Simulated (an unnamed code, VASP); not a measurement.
One calculation of BN, two programs

```
CELL_PARAMETERS angstrom
2.29064 0.00000 0.00000
-1.14532 1.98376 0.00000
0.00000 0.00000 6.74549
ATOMIC_POSITIONS crystal
B 0.33333 0.66667 0.25000
B 0.66667 0.33333 0.75000
N 0.33333 0.66667 0.75000
N 0.66667 0.33333 0.25000
```

Alike in both runs: task single point; functional LDA; k mesh 12 × 12 × 4; occupations gaussian, width 0.05 eV; no spin polarisation.

|  | VASP | unnamed code |
| --- | --- | --- |
| version | VASP 6.6.1 | unnamed code |
| potentials or method | VASP PAW LDA potentials, release 64 (B, N), cutoff 520 eV | scalar-relativistic, plane waves, PAW |
| valence electrons in the cell | 16 | 16 |

```tsv
	VASP	unnamed code	unnamed code less VASP
gap on the k mesh at the Fermi level (eV)	4.45	4.47	+0.024
least direct gap on the mesh (eV)	5.14	5.15	+0.007
```

LDA's correlation is that of Perdew and Zunger in VASP and of Perdew and Wang (1992) in the unnamed code.

Run times:

|  | VASP | unnamed code |
| --- | --- | --- |
| wall time | not given | 1.1 s |
| run on | 1 core | 1 thread |
| processor | Intel Xeon 6975P-C (Granite Rapids) | Intel Xeon 6975P-C (Granite Rapids) |
| launch command | `mpirun -np 1 vasp_std > vasp.out` | `dft run input.yaml --threads 1 --pin off --max-ram 2048MiB --backend cpu --events-out ev --progress --plain --runs-dir out` |

Each run was timed once on a shared host, so it is rough. A time includes anything else that the run computed. The unnamed code was a development build.
